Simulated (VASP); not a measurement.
A run of VASP 6.6.1:

Contents of INCAR:

```
SYSTEM = Sr3ZnGa2
PREC     = Accurate       ! precision mode
ENCUT    = 520            ! plane-wave cutoff, eV
EDIFF    = 1E-6           ! SCF threshold, eV
ISMEAR   = 0              ! smearing method
SIGMA    = 0.1            ! smearing width, eV
LREAL    = .False.        ! projectors in reciprocal space
LASPH    = .True.         ! aspherical terms in the spheres
NELM     = 60             ! most SCF steps
ALGO     = Fast           ! electronic algorithm
ISIF     = 2              ! what is computed and relaxed
LWAVE    = .False.        ! write WAVECAR
LCHARG   = .True.         ! write CHGCAR
GGA      = PE             ! functional
LELF     = .True.         ! ELF
LVHAR    = .True.       
NBANDS   = 43             ! bands
```

File KPOINTS:

```
Automatic mesh
0
Gamma
  6 6 8
  0 0 0
```

File POSCAR:

```
Sr3ZnGa2
1.0
    8.6757990080      0.0000000000      0.0000000000
   -4.3378995040      7.5134623390      0.0000000000
    0.0000000000      0.0000000000      4.0308316219
Sr Zn Ga
3 1 2
Direct
    0.5000000000      0.0000000000      0.5000000000
    0.5000000000      0.5000000000      0.5000000000
    0.0000000000      0.5000000000      0.5000000000
    0.0000000000      0.0000000000      0.0000000000
    0.3333333333      0.6666666667      0.0000000000
    0.6666666667      0.3333333333      0.0000000000
```

Potentials or basis: VASP PAW PBE potentials, release 64 (Sr_sv, Zn, Ga_d).

The run is started by

```bash
$ cat potpaw_PBE.64/Sr_sv/POTCAR potpaw_PBE.64/Zn/POTCAR potpaw_PBE.64/Ga_d/POTCAR > POTCAR
$ mpirun -np 1 vasp_std > vasp.out
```

Hardware: 1 thread of AMD EPYC 9R45 96-Core Processor (Zen 5), with other jobs on the host.

Task: Estimate the wall time of this run.

Result: It took 19 min on 1 thread of AMD EPYC 9R45 96-Core Processor (Zen 5) (shared host), peak memory 0.6 GiB. Counts: scf iterations 38, k points 35.
